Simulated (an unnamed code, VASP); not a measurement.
# Two plane-wave programs on Ga2SiS

Contents of INCAR:

```
SYSTEM = Ga2SiS
ALGO = Normal ; EDIFF = 1E-6
EDIFFG = -0.04 ; ENCUT = 600
GGA = PE ; IBRION = 2
ISIF = 3 ; ISMEAR = 0
LASPH = .True. ; LCHARG = .False.
LREAL = .False. ; LWAVE = .False.
NELM = 80 ; NSW = 90
PREC = Accurate ; SIGMA = 0.1
```

File KPOINTS:

```
k-points
0
Gamma
  6 6 4
  0 0 0
```

The input POSCAR:

```
Ga2SiS
1.0
    2.5867484612     -2.6628889375      0.0000000000
    2.5867484612      2.6628889375      0.0000000000
    0.0000000000      0.0000000000      5.2971847030
Ga Si S
2 1 1
Direct
    0.0000000000      0.0000000000      0.5000000000
    0.5000000000      0.5000000000      0.5000000000
    0.0000000000      0.0000000000      0.0000000000
    0.5000000000      0.5000000000      0.0000000000
```

Input for the unnamed code:

```yaml
crystal:
  lattice:
    - [2.5867484612, -2.6628889375, 0.0]
    - [2.5867484612, 2.6628889375, 0.0]
    - [0.0, 0.0, 5.297184703]
  atoms:
    - { symbol: Ga, position: [0.0, 0.0, 0.5] }
    - { symbol: Ga, position: [0.5, 0.5, 0.5] }
    - { symbol: Si, position: [0.0, 0.0, 0.0] }
    - { symbol: S, position: [0.5, 0.5, 0.0] }
basis:
  ecutwfc: 420
kpoints:
  mp_grid: { grid: [6, 6, 4] }
hamiltonian:
  xc: pbe
scf:
  occupations: { method: gaussian, width: 0.1 }
  lower_state_search: "off"
output:
  forces: true
  stress: true
  eigenvalues: true
relax:
  adjacent_minimum: "off"
  f_tol: 0.04
  max_steps: 70
  cell: { stress_tol: 0.4 }
```

Alike in both runs: task relaxation of cell and atoms; functional PBE; k mesh 6 × 6 × 4; occupations gaussian, width 0.1 eV; no spin polarisation.

|  | VASP | unnamed code |
| --- | --- | --- |
| version | VASP 6.6.1 | unnamed code |
| potentials or method | VASP PAW PBE potentials, release 64 (Ga_d, Si, S) | scalar-relativistic, plane waves, PAW |
| plane-wave cutoff (eV) | 600 | 420 |
| valence electrons in the cell | 36 | 36 |

|  | VASP | unnamed code | unnamed code less VASP |
| --- | --- | --- | --- |
| gap on the k mesh at the Fermi level, each at its own relaxed structure (eV) | none | none | - |
| relaxed volume (Å³/atom) | 18.28 | 18.24 | -0.041 |
| relaxed length of the cell vector where the two differ most in proportion (Å) | 5.328 | 5.322 | -0.0056 |

A gap of «none» marks a metal or a gap that the smearing closes.

Time and hardware:

- unnamed code: 48 s of wall time on 1 thread of an Intel Xeon at 2.5 GHz (Skylake/Cascade Lake), started by `dft run input.yaml --threads 1 --pin off --max-ram 2560MiB --backend cpu --events-out ev --progress --plain --runs-dir out`.

Each run was timed once on a shared host, so it is rough. The unnamed code's time covers its whole relaxation, of 4 steps. The unnamed code was a development build.
